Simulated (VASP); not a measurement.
Input of a VASP 6.6.1 run:

Contents of INCAR:

```
  PREC = Accurate
  ENCUT = 600
  EDIFF = 1E-7
  ISMEAR = 0
  SIGMA = 0.1
  LREAL = False
  LASPH = True
  NELM = 60
  ALGO = Fast
  ISIF = 3
  LWAVE = False
  LCHARG = False
  GGA = PS
  IBRION = 2
  NSW = 100
  EDIFFG = -0.01
```

The input KPOINTS:

```
Automatic mesh
0
Gamma
  8 8 8
```

POSCAR

```
Cr
1.0
    4.4876104336      0.0000000000      0.0000000000
    0.0000000000      4.4876104336      0.0000000000
    0.0000000000      0.0000000000      4.4876104336
Cr
8
Direct
    0.5000000000      0.5000000000      0.5000000000
    0.0000000000      0.0000000000      0.0000000000
    0.2500000000      0.0000000000      0.5000000000
    0.5000000000      0.2500000000      0.0000000000
    0.5000000000      0.7500000000      0.0000000000
    0.7500000000      0.0000000000      0.5000000000
    0.0000000000      0.5000000000      0.7500000000
    0.0000000000      0.5000000000      0.2500000000
```

Potentials or basis: VASP PAW PBE potentials, release 64 (Cr_pv).

Launch:

```sh
$ cat potpaw_PBE.64/Cr_pv/POTCAR > POTCAR
$ mpirun -np 1 vasp_std > vasp.out
```

Predict the space group after relaxing (to 0.1 Å).

Pm-3n (No. 223).

Predict the band gap on the k mesh.

zero (bands 48 and 49 overlap by 0.56 eV).

Final structure:
```yaml
crystal:
  lattice:
    - [4.48504, 0.00000, 0.00000]
    - [0.00000, 4.48504, 0.00000]
    - [0.00000, 0.00000, 4.48504]
  atoms:
    - { symbol: Cr, position: [0.50000, 0.50000, 0.50000] }
    - { symbol: Cr, position: [0.00000, 0.00000, 0.00000] }
    - { symbol: Cr, position: [0.25000, 0.00000, 0.50000] }
    - { symbol: Cr, position: [0.50000, 0.25000, 0.00000] }
    - { symbol: Cr, position: [0.50000, 0.75000, 0.00000] }
    - { symbol: Cr, position: [0.75000, 0.00000, 0.50000] }
    - { symbol: Cr, position: [0.00000, 0.50000, 0.75000] }
    - { symbol: Cr, position: [0.00000, 0.50000, 0.25000] }
```

Caveat: the run has no spin polarisation. Spin polarisation is off, so any magnetic state and its effect on volume and gap are missing.

Timing: the PBEsol cell relaxation behind this (8 atoms in its input) took 6.5 min of wall time on one MPI rank of AMD EPYC 9R45 (Zen 5). The host was shared, so the time is rough.
